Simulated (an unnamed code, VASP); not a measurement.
**Bi2Te3: VASP beside the unnamed code**

```
Bi Te
1.0
     2.17828    1.25763   10.09744
    -2.17828    1.25763   10.09744
     0.00000   -2.51526   10.09744
Bi Te
2 3
Direct
  0.40000 0.40000 0.40000
  0.60000 0.60000 0.60000
  0.00000 0.00000 0.00000
  0.20950 0.20950 0.20950
  0.79050 0.79050 0.79050
```

Change from the starting cell: volume scaled by 0.98.

Alike in both runs: task single point; functional PBEsol; k mesh 7 × 7 × 7; occupations fermi-dirac, width 0.08 eV; no spin polarisation.

```csv
,VASP,unnamed code
version,VASP 6.6.1,unnamed code
potentials or method,"VASP PAW PBE potentials, release 64 (Bi_d, Te), cutoff 520 eV","all-electron LAPW, scalar-relativistic"
```

The unnamed code gave:

* pressure (GPa): 0.5
* traceless stress, the component that is largest in VASP (GPa): -0.16
* rms of the force components (eV/Å): 0.005

Problem. Estimate VASP's values.

Solution. Pressure (GPa): 0.5; traceless stress, the component that is largest in VASP (GPa): -0.16; rms of the force components (eV/Å): 0.013.

VASP's potentials were made for PBE, not for PBEsol. Atom by atom the forces differ by 0.007 eV/Å (rms over components). The unnamed code ran all-electron here, and VASP with PAW potentials.

Spin-orbit coupling is off throughout.

How long it took:

- unnamed code: 45 s of wall time on 2 threads of an Intel Xeon 6975P-C (Granite Rapids), started by `dft run input.yaml --threads 2 --pin off --max-ram 8192MiB --backend cpu --events-out ev --progress --plain --runs-dir out`.

Each run was timed once on a shared host, so it is rough. A run may also have computed things that aren't shown. The unnamed code was a development build.
